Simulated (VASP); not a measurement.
Crystal: SiC.

```
Si C
1.0
     2.62012    0.00000    0.00000
     0.00000    2.62012    0.00000
     0.00000    0.00000    2.62012
Si C
1 1
Direct
  0.00000 0.00000 0.00000
  0.50000 0.50000 0.50000
```

Program: VASP 6.6.1. Alike in all runs: task single point; potentials or basis VASP PAW PBE potentials, release 64 (Si, C); cell as given; smearing fermi-dirac 0.02 eV.

Order these runs on this cell by their pressure, lowest first.
A. level PBE-based screened hybrid with 35 % exact exchange; spin off; k mesh 4 × 4 × 4; cutoff (eV) 520; grid for exact exchange (PRECFOCK) Normal; share of exact exchange 0.35; screening parameter 0.1 1/Å
B. level HSE06; spin off; k mesh 4 × 4 × 4; cutoff (eV) 520; grid for exact exchange (PRECFOCK) Normal; share of exact exchange 0.25; screening parameter 0.2079 1/Å
C. level HSE06; spin collinear; k mesh 4 × 4 × 4; cutoff (eV) 520; grid for exact exchange (PRECFOCK) Normal; share of exact exchange 0.25; screening parameter 0.2079 1/Å
D. level PBE; spin collinear, zero start; k mesh 6 × 6 × 6; cutoff (eV) 600

A (-7.8 GPa), B (-4.7 GPa), C (-1.0 GPa), D (3.8 GPa).

Caveats: all runs use coarse meshes; the structure was generated, so it needn't be the stable form of SiC; the PAW data sets were made with another functional, which shifts forces and pressure a little (at least some runs); a moment this small can come from the mesh or the smearing (at least some runs).

Run times: 4 timed runs behind this (inputs of 2 atoms) took 11 s to 1.7 min of wall time each, on one MPI rank of Intel Xeon Platinum 8259CL (Skylake/Cascade Lake). Among them: PBE single point, 11 s; HSE06 single point (2 runs), 73 s to 1.7 min each. Launch command: `mpirun -np 1 vasp_std > vasp.out`. Each time covers all that its run computed. The hosts were shared, so the times are rough.
